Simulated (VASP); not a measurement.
# Cl (Fd-3m) in VASP: single point with PBE

Aim: the single point of Cl with PBE.

Everything below comes from runs of VASP 6.6.1. Logs are shortened: lines on timing, memory, paths and dates and some standing lists are left out, and cuts for length are marked.

## (1) The cell of the first run

It takes space group Fd-3m (No. 227, cubic). The conventional cell has a = 5.841 Å, b = 5.841 Å, c = 5.841 Å, α = 90.00°, β = 90.00°, γ = 90.00°. Cl (site symmetry -43m) has 4 Cl at 2.53 Å within 3.3 Å.

## (2) Single point, PBE

File INCAR:

```
SYSTEM = Cl
ALGO     = Normal         ! electronic algorithm
EDIFF    = 1E-6           ! SCF threshold, eV
ENCUT    = 500            ! plane-wave cutoff, eV
GGA      = PE             ! functional
GGA_COMPAT= .FALSE.      
ISIF     = 2              ! what is computed and relaxed
ISMEAR   = -1             ! smearing method
LASPH    = .TRUE.         ! aspherical terms in the spheres
LCHARG   = .FALSE.        ! write CHGCAR
LREAL    = .FALSE.        ! projectors in reciprocal space
LWAVE    = .FALSE.        ! write WAVECAR
NBANDS   = 14             ! bands
NELM     = 120            ! most SCF steps
PREC     = Accurate       ! precision mode
SIGMA    = 0.05           ! smearing width, eV
```

File KPOINTS:

```
k-points
0
G
  12 12 12
  0 0 0
```

File POSCAR:

```
Cl
1.0
    0.0000000000      2.9206097770      2.9206097770
    2.9206097770      0.0000000000      2.9206097770
    2.9206097770      2.9206097770      0.0000000000
Cl
2
Direct
   -0.1250000000     -0.1250000000     -0.1250000000
    0.1250000000      0.1250000000      0.1250000000
```

Potentials or basis: VASP PAW PBE potentials, release 64 (Cl).

The run is started by

```sh
> cat potpaw_PBE.64/Cl/POTCAR > POTCAR
> mpirun -np 1 vasp_std > vasp.out
```

OUTCAR:

```text
SYSTEM = Cl
   EDIFF = 1E-6
   ENCUT = 500
   GGA = PE
   ISIF = 2
   ISMEAR = -1
   LASPH = .TRUE.
   LREAL = .FALSE.
   NELM = 120
   PREC = Accurate

 ion  position               nearest neighbor table
   1  0.875  0.875  0.875-   2 2.53   2 2.53   2 2.53   2 2.53
   2  0.125  0.125  0.125-   1 2.53   1 2.53   1 2.53   1 2.53

  LATTYP: Found a face centered cubic cell.
 ALAT       =     5.8412195540

  Lattice vectors:

 A1 = (   0.0000000000,   2.9206097770,   2.9206097770)
 A2 = (   2.9206097770,   0.0000000000,   2.9206097770)
 A3 = (   2.9206097770,   2.9206097770,   0.0000000000)

Analysis of symmetry for initial positions (statically):
=====================================================================
 Subroutine PRICEL returns:
 Original cell was already a primitive cell.

 Routine SETGRP: Setting up the symmetry group for a
 face centered cubic supercell.

 Subroutine GETGRP returns: Found 48 space group operations
 (whereof 12 operations were pure point group operations)
 out of a pool of 48 trial point group operations.

The static configuration has the point symmetry D_3d.
 The point group associated with its full space group is O_h .

Analysis of symmetry for dynamics (positions and initial velocities):
=====================================================================
 Subroutine PRICEL returns:
 Original cell was already a primitive cell.

 Routine SETGRP: Setting up the symmetry group for a
 face centered cubic supercell.

 Subroutine GETGRP returns: Found 48 space group operations
 (whereof 12 operations were pure point group operations)
 out of a pool of 48 trial point group operations.

The dynamic configuration has the point symmetry D_3d.
 The point group associated with its full space group is O_h .

 Subroutine INISYM returns: Found 48 space group operations
 (whereof 12 operations are pure point group operations),
 and found     1 'primitive' translations

----------------------------------------------------------------------------------------

                                     Primitive cell

  volume of cell :      49.8254

  direct lattice vectors                    reciprocal lattice vectors
     0.000000000  2.920609777  2.920609777    -0.171197126  0.171197126  0.171197126
     2.920609777  0.000000000  2.920609777     0.171197126 -0.171197126  0.171197126
     2.920609777  2.920609777  0.000000000     0.171197126  0.171197126 -0.171197126

  length of vectors
     4.130365957  4.130365957  4.130365957     0.296522120  0.296522120  0.296522120

  position of ions in fractional coordinates (direct lattice)
     0.875000000  0.875000000  0.875000000
     0.125000000  0.125000000  0.125000000

  ion indices of the primitive-cell ions
   primitive index   ion index
                 1           1
                 2           2

----------------------------------------------------------------------------------------

 KPOINTS: k-points

Automatic generation of k-mesh.
 Grid dimensions read from file:
 generate k-points for:   12   12   12

 Generating k-lattice:

  Cartesian coordinates                     Fractional coordinates (reciprocal lattice)
    -0.014266427  0.014266427  0.014266427     0.083333333  0.000000000  0.000000000
     0.014266427 -0.014266427  0.014266427     0.000000000  0.083333333  0.000000000
     0.014266427  0.014266427 -0.014266427     0.000000000  0.000000000  0.083333333

  Length of vectors
     0.024710177  0.024710177  0.024710177

  Shift w.r.t. Gamma in fractional coordinates (k-lattice)
     0.000000000  0.000000000  0.000000000

 Subroutine IBZKPT returns following result:
 ===========================================

 Found     72 irreducible k-points:

 Following reciprocal coordinates:
            Coordinates               Weight
  0.000000  0.000000  0.000000      1.000000
  0.083333  0.000000  0.000000      8.000000
  0.166667  0.000000  0.000000      8.000000
  0.250000  0.000000  0.000000      8.000000
  0.333333  0.000000  0.000000      8.000000
  0.416667  0.000000  0.000000      8.000000
[... 16 lines left out ...]
  0.500000  0.166667  0.000000     24.000000
 -0.416667  0.166667  0.000000     24.000000
 [... further k-points ...]
   k-points           NKPTS =     72   k-points in BZ     NKDIM =     72   number of bands    NBANDS=     14
   number of dos      NEDOS =    301   number of ions     NIONS =      2
   total plane-waves  NPLWV =  27000
   dimension x,y,z NGX =    30 NGY =   30 NGZ =   30
   dimension x,y,z NGXF=    60 NGYF=   60 NGZF=   60
   ions per type =               2
   NGX,Y,Z   is equivalent  to a cutoff of  12.07, 12.07, 12.07 a.u.
   NGXF,Y,Z  is equivalent  to a cutoff of  24.15, 24.15, 24.15 a.u.
 SYSTEM =  Cl
   PREC   = accura    normal or accurate (medium, high low for compatibility)
   ISTART =      0    job   : 0-new  1-cont  2-samecut
   ICHARG =      2    charge: 1-file 2-atom 10-const
   ISPIN  =      1    spin polarized calculation?
   LNONCOLLINEAR =      F non collinear calculations
   LSORBIT =      F    spin-orbit coupling
   LASPH  =      T    aspherical Exc in radial PAW
   ENCUT  =  500.0 eV  36.75 Ry    6.06 a.u.   7.53  7.53  7.53*2*pi/ulx,y,z
   NELM   =    120;   NELMIN=  2; NELMDL= -5     # of ELM steps
   EDIFF  = 0.1E-05   stopping-criterion for ELM
   LREAL  =      F    real-space projection
   EDIFFG = 0.1E-04   stopping-criterion for IOM
   NSW    =      0    number of steps for IOM
   IBRION =     -1    ionic relax: 0-MD 1-quasi-New 2-CG
   NFREE  =      0    steps in history (QN), initial steepest desc. (CG)
   ISIF   =      2    stress and relaxation
   ISYM   =      2    0-nonsym 1-usesym 2-fastsym
   POTIM  = 0.5000    time-step for ionic-motion
   TEBEG  =    0.0;   TEEND  =   0.0 temperature during run
   PSTRESS=    0.0 pullay stress
   NELECT =      14.0000    total number of electrons
   NUPDOWN=      -1.0000    fix difference up-down
   EMIN   =  10.00;   EMAX   =-10.00  energy-range for DOS
   EFERMI =   0.00;   METHOD = LEGACY
   ISMEAR =    -1;   SIGMA  =   0.05  broadening in eV -4-tet -1-fermi 0-gaus
   EFERMI_NEDOS =   21; number of points for ismear=-14 and -15
   IALGO  =     38    algorithm
   IMIX   =      4    mixing-type and parameters
     AMIX     =   0.40;   BMIX     =  1.00
     AMIX_MAG =   1.60;   BMIX_MAG =  1.00
  volume/ion in A,a.u.               =      24.91       168.12
  Fermi-wavevector in a.u.,A,eV,Ry     =   1.072261  2.026280 15.643222  1.149744
  Thomas-Fermi vector in A             =   2.208026
   LORBIT       =      0    0 simple, 1 ext, 2 COOP (PROOUT), +10 PAW based schemes
   GGA     = PE    functional components
   LHFCALC =     F    Hartree Fock is set to
   AEXX    =    0.0000 exact exchange contribution
   IVDW    =     0    specifies the selected vdW correction
   LEPSILON=     F    determine dielectric tensor
   LRPA    =     F    only Hartree local field effects (RPA)
 non-spin polarized calculation
  energy-cutoff  :      500.00
  volume of cell :       49.83
 maximum number of plane-waves:      1284
   NGX = 15   NGY = 15   NGZ = 15

 number of electron      13.9999993 magnetization

 Free energy of the ion-electron system (eV)
  ---------------------------------------------------
  ext. energy  EPLUGINS =         0.00000000
  ---------------------------------------------------
  free energy    TOTEN  =        -1.54501364 eV

  energy without entropy =       -1.51946504  energy(sigma->0) =       -1.53223934

 E-fermi :   1.6799     XC(G=0):  -8.3152

 val. band max:        1.6751276507   @ k =  -0.3333   0.3333   0.0000
 cond. band min:       1.6837108505   @ k =   0.4167   0.2500   0.0000
 fundamental gap:      0.0085831999
 Fermi energy:         1.6798887903

 k-point     1 :       0.0000    0.0000    0.0000
  band No.  band energies     occupation
      1     -15.4137      2.00000
      2     -10.9215      2.00000
      3      -2.4418      2.00000
      4      -2.4418      2.00000
      5      -2.4418      2.00000
      6       0.1711      2.00000
      7       0.1711      2.00000
      8       0.1711      2.00000
      9       7.8468      0.00000
     10      11.3774      0.00000
     11      11.3774      0.00000
     12      13.6418      0.00000
     13      13.6418      0.00000
     14      13.6418      0.00000

 k-point     2 :       0.0833    0.0000    0.0000
  band No.  band energies     occupation
      1     -15.3700      2.00000
      2     -11.0084      2.00000
      3      -2.4954      2.00000
      4      -2.4954      2.00000
      5      -2.4699      2.00000
      6       0.2377      2.00000
      7       0.2462      2.00000
      8       0.2462      2.00000
      9       8.0340      0.00000
     10      11.2091      0.00000
     11      11.2091      0.00000
     12      13.5045      0.00000
     13      14.0064      0.00000
     14      14.0064      0.00000

 k-point     3 :       0.1667    0.0000    0.0000
  band No.  band energies     occupation
      1     -15.2429      2.00000
      2     -11.2500      2.00000
      3      -2.6283      2.00000
      4      -2.6283      2.00000
      5      -2.5620      2.00000
      6       0.4365      2.00000
      7       0.4365      2.00000
      8       0.4543      2.00000
      9       8.5189      0.00000
     10      10.9472      0.00000
     11      10.9472      0.00000
     12      13.2525      0.00000
     13      14.7877      0.00000
     14      14.7877      0.00000
[... 324 lines left out ...]
 k-point    23 :       0.5000    0.1667    0.0000
  band No.  band energies     occupation
      1     -14.3765      2.00000
      2     -12.5708      2.00000
      3      -3.7479      2.00000
      4      -3.2429      2.00000
      5      -1.9931      2.00000
      6       0.5616      2.00000
      7       1.3923      1.99366
      8       1.8661      0.04708
      9       9.4781      0.00000
     10      10.1354      0.00000
     11      11.7480      0.00000
     12      12.7986      0.00000
     13      13.7292      0.00000
     14      15.1646      0.00000

 k-point    24 :      -0.4167    0.1667    0.0000
  band No.  band energies     occupation
      1     -14.3472      2.00000
      2     -12.6084      2.00000
      3      -3.8121      2.00000
      4      -3.1797      2.00000
      5      -2.0404      2.00000
      6       0.7229      2.00000
      7       1.2981      1.99904
      8       1.8836      0.03346
      9       9.4090      0.00000
     10      10.5093      0.00000
     11      11.1485      0.00000
     12      12.7801      0.00000
     13      14.3037      0.00000
     14      14.7915      0.00000

 [... further k-points ...]

------------------------ aborting loop because EDIFF is reached ----------------------------------------

  FORCE on cell =-STRESS in cart. coord.  units (eV):
  Direction    XX          YY          ZZ          XY          YZ          ZX
  --------------------------------------------------------------------------------------
  -------------------------------------------------------------------------------------
  Total        3.3795836      3.3795836      3.3795836      0.0000000      0.0000000      0.0000000
  in kB      108.6733816    108.6733816    108.6733816      0.0000000      0.0000000      0.0000000
  external PRESSURE =     108.6733816 kB  Pullay stress =       0.0000000 kB

 VOLUME and BASIS-vectors are now :
 -----------------------------------------------------------------------------
  energy-cutoff  :      500.00
  volume of cell :       49.83
      direct lattice vectors                 reciprocal lattice vectors
     0.000000000  2.920609777  2.920609777    -0.171197126  0.171197126  0.171197126
     2.920609777  0.000000000  2.920609777     0.171197126 -0.171197126  0.171197126
     2.920609777  2.920609777  0.000000000     0.171197126  0.171197126 -0.171197126

 POSITION                                       TOTAL-FORCE (eV/Angst)
 -----------------------------------------------------------------------------------
      5.11107      5.11107      5.11107         0.000000      0.000000      0.000000
      0.73015      0.73015      0.73015        -0.000000     -0.000000     -0.000000
 -----------------------------------------------------------------------------------
    total drift:                               -0.000000      0.000000      0.000000

  FREE ENERGIE OF THE ION-ELECTRON SYSTEM (eV)
  ---------------------------------------------------
  free  energy   TOTEN  =        -1.5450136382 eV

  energy  without entropy=       -1.5194650427  energy(sigma->0) =       -1.53223934
```

It took 39 s on 1 thread of Intel Xeon 8481C, shared host; peak memory 0.18 GiB.

Results:

| Item | Value |
| --- | --- |
| Free energy | -1.5450 eV |
| Pressure | 10.9 GPa |
| Band gap on the k mesh | zero (bands 7 and 8 overlap by 2.11 eV) |

Levels at points of the mesh, in eV from the Fermi level:
```tsv
k point	band 3	band 4	band 5	band 6	band 7	band 8	band 9	band 10	band 11	band 12
(0.00, 0.00, 0.00)	-4.12	-4.12	-4.12	-1.51	-1.51	-1.51	6.17	9.70	9.70	11.96
(0.50, 0.00, 0.00)	-4.73	-4.73	-4.71	-0.62	-0.62	0.07	8.41	9.34	9.79	9.79
(0.50, 0.50, 0.00)	-5.39	-5.39	-2.65	-2.65	0.60	0.60	7.61	7.61	11.79	11.79
```

Caveat: the cell stands under pressure.
